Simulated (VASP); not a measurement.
Set up this calculation in VASP 6.6.1, as the native input.

```
Task                   : relaxation of cell and atoms
Functional             : PBE
Potentials or basis    : VASP PAW PBE potentials, release 64 (Be, Al)
Cutoff                 : 600 eV
k mesh                 : 18 × 18 × 6
Occupations            : gaussian, width 0.1 eV
Spin                   : no spin polarisation
Dipole correction      : no
Further INCAR settings : ALGO = Fast; EDIFF = 1e-06; IBRION = 2; EDIFFG = -0.01; NSW = 100; ISIF = 3
```

The structure of BeAl3 lies in POSCAR:

```
BeAl3
1.0
    2.8472565643      0.0000000000      0.0000000000
   -1.4236282821      2.4657965157      0.0000000000
    0.0000000000      0.0000000000      8.4490392080
Be Al
1 3
Direct
    0.3333333333      0.6666666667      0.5000000000
    0.0000000000      0.0000000000      0.7246874680
    0.3333333333      0.6666666667      0.0000000000
    0.0000000000      0.0000000000      0.2753125320
```

The cell was generated, and may not be a known phase.

These files were run (other wordings do the same):

INCAR

```
SYSTEM = BeAl3
ALGO = Fast ; EDIFF = 1E-6
EDIFFG = -0.01 ; ENCUT = 600
GGA = PE ; IBRION = 2
ISIF = 3 ; ISMEAR = 0
LASPH = .True. ; LCHARG = .False.
LREAL = .False. ; LWAVE = .False.
NELM = 60 ; NSW = 100
PREC = Accurate ; SIGMA = 0.1
```

KPOINTS

```
k-points
0
Gamma
  18 18 6
  0 0 0
```

Potentials or basis: VASP PAW PBE potentials, release 64 (Be, Al).

Run with:

```console
$ cat potpaw_PBE.64/Be/POTCAR potpaw_PBE.64/Al/POTCAR > POTCAR
$ mpirun -np 1 vasp_std > vasp.out
```

Results of the run:

```json
{
  "Relaxed volume": "14.69 Å³/atom",
  "Relaxed cell": "a = 2.779 Å, b = 2.779 Å, c = 8.788 Å, α = 90.00°, β = 90.00°, γ = 120.00°",
  "Space group after relaxing (to 0.1 Å)": "P-6m2 (No. 187)",
  "Energy gained by relaxing": "9.4 meV/atom",
  "Ionic steps": "7",
  "Pressure after relaxing": "0.0 GPa",
  "Largest force after relaxing": "0.003 eV/Å",
  "Band gap on the k mesh": "zero (an odd number of electrons rules out a gap without spin polarisation)"
}
```

Caveat: the highest band is partly filled, so the run has too few bands.

It took 6.6 min on 1 thread of Oxide Virtual Turin-like Processor, with other jobs on the host, peak memory 0.23 GiB.
